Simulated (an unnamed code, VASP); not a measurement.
# One calculation of ReB2, two programs

```
Re B
1.0
     4.04926   -0.50279    0.04509
    -0.49247    5.04439   -0.01502
    -0.02127   -0.05435    5.60876
Re B
4 8
Direct
  0.75693 0.24052 0.34061
  0.35980 0.66964 0.46311
  0.63516 0.05191 0.79758
  0.54641 0.55053 0.95988
  0.10651 0.77521 0.82346
  0.29964 0.24336 0.53142
  0.88215 0.81632 0.54199
  0.05100 0.62967 0.13816
  0.86957 0.92470 0.10381
  0.17950 0.00162 0.30540
  0.17621 0.16428 0.87842
  0.02011 0.41405 0.73176
```

Alike in both runs: functional PBE; k mesh 3 × 3 × 3; occupations gaussian, width 0.1 eV; no spin polarisation.

The unnamed code relaxed the structure, and its values are those at the end. VASP's run is a single point on that final structure, the one shown.

|  | VASP | unnamed code |
| --- | --- | --- |
| version | VASP 6.6.1 | unnamed code |
| potentials or method | VASP PAW PBE potentials, release 64 (Re_sv_GW, B) | scalar-relativistic, plane waves, PAW |
| plane-wave cutoff (eV) | 420 | 420 |
| valence electrons in the cell | 84 | 84 |

The unnamed code gave:

| Property | Result |
| --- | --- |
| gap on the k mesh at the Fermi level (eV) | 0.11 |
| least direct gap on the mesh (eV) | 0.16 |
| rms of the force components (eV/Å) | 0.010 |

Problem. Which values does VASP return?

Solution. gap on the k mesh at the Fermi level (eV): 0.11; least direct gap on the mesh (eV): 0.16; rms of the force components (eV/Å): 0.011.

The k mesh is coarse, so the values compare programs but aren't converged. Neither program's run includes spin-orbit coupling.

Run times:

- unnamed code: 119 s of wall time on 2 threads of an Intel Xeon Platinum 8488C (Sapphire Rapids), started by `dft run input.yaml --threads 2 --pin off --max-ram 4096MiB --backend cpu --events-out ev --progress --plain --runs-dir out`.

Each time is that of a single run on a shared host, so it is rough. The unnamed code's time covers its whole relaxation, of 21 steps. The unnamed code was a development build.
